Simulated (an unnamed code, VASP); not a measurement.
# Zr2Si: VASP beside the unnamed code

```
Zr Si
1.0
     0.00000    3.31206    3.31206
     3.31206    0.00000    3.31206
     3.31206    3.31206    0.00000
Zr Si
2 1
Direct
  0.00000 0.00000 0.00000
  0.25000 0.25000 0.25000
  0.75000 0.75000 0.75000
```

Alike in both runs: functional PBE; k mesh 12 × 12 × 12; occupations gaussian, width 0.1 eV; collinear spin.

The unnamed code relaxed the structure, and its values are those at the end. VASP's run is a single point on that final structure, the one shown.

|  | VASP | unnamed code |
| --- | --- | --- |
| version | VASP 6.6.1 | unnamed code |
| potentials or method | VASP PAW PBE potentials, release 64 (Zr_sv, Si), cutoff 520 eV | scalar-relativistic, plane waves, PAW |
| valence electrons in the cell | 28 | 28 |

```tsv
	VASP	unnamed code	unnamed code less VASP
gap on the k mesh at the Fermi level (eV)	none	none	-
pressure (GPa)	0.0	0.0	-0.01
net moment per atom (μB)	1.09	1.09	0.000
size of the moment on the site where the two differ most (μB)	1.24	1.15	-0.091
```

Site moments also hang on the region over which each program counts them. A gap of «none» marks a metal or a gap that the smearing closes.

How long it took:

|  | VASP | unnamed code |
| --- | --- | --- |
| wall time | not given | 144 s |
| run on | 1 core | 1 thread |
| processor | Intel Xeon 8259CL | Intel Xeon Platinum 8488C (Sapphire Rapids) |
| launch command | `mpirun -np 1 vasp_std > vasp.out` | `dft run input.yaml --threads 1 --pin off --max-ram 2560MiB --backend cpu --events-out ev --progress --plain --runs-dir out` |

Each time is that of a single run on a host shared with other jobs, which can slow it. The unnamed code's time covers its whole relaxation, of 5 steps. The unnamed code was a development build.
